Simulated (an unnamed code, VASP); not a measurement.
**TaN in VASP and in the unnamed code**

```
Ta N
1.0
     0.00000    2.17384    2.17384
     2.17384    0.00000    2.17384
     2.17384    2.17384    0.00000
Ta N
1 1
Direct
  0.49783 0.50434 0.50217
  0.02806 0.94388 0.97194
```

Change from the starting cell: mode 4 frozen in at -0.183 Å and mode 6 at -0.061 Å (largest displacements).

Alike in both runs: task single point; functional LDA; k mesh 18 × 18 × 18; occupations gaussian, width 0.15 eV; no spin polarisation.

|  | VASP | unnamed code |
| --- | --- | --- |
| version | VASP 6.6.1 | unnamed code |
| potentials or method | VASP PAW LDA potentials, release 64 (Ta_pv, N), cutoff 520 eV | scalar-relativistic, plane waves, PAW |
| valence electrons in the cell | 16 | 18 |

The unnamed code gave:

- gap on the k mesh at the Fermi level (eV): none
- pressure (GPa): 8.1
- traceless stress, the component that is largest in VASP (GPa): 13.65
- rms of the force components (eV/Å): 1.351

Question: What did VASP give for the same quantities?

Answer: gap on the k mesh at the Fermi level (eV): none; pressure (GPa): 10.5; traceless stress, the component that is largest in VASP (GPa): 13.95; rms of the force components (eV/Å): 1.377.

LDA's correlation is that of Perdew and Zunger in VASP and of Perdew and Wang (1992) in the unnamed code. Atom by atom the forces differ by 0.026 eV/Å (rms over components). A gap of «none» marks a metal or a gap that the smearing closes. VASP's potentials hold 16 valence electrons a cell and the unnamed code's 18, so a difference there can come from the potentials and not from the codes.

Neither program's run includes spin-orbit coupling.

How long it took:

|  | VASP | unnamed code |
| --- | --- | --- |
| wall time | not given | 32 s |
| run on | 1 core | 1 thread |
| processor | Intel Xeon 6975P-C (Granite Rapids) | AMD EPYC 7R43 (Zen 3) |
| launch command | `mpirun -np 1 vasp_std > vasp.out` | `dft run input.yaml --threads 1 --pin off --max-ram 2048MiB --backend cpu --events-out ev --progress --plain --runs-dir out` |

Each run was timed once on a host shared with other jobs, which can slow it. A run may also have computed things that aren't shown. The unnamed code was a development build.
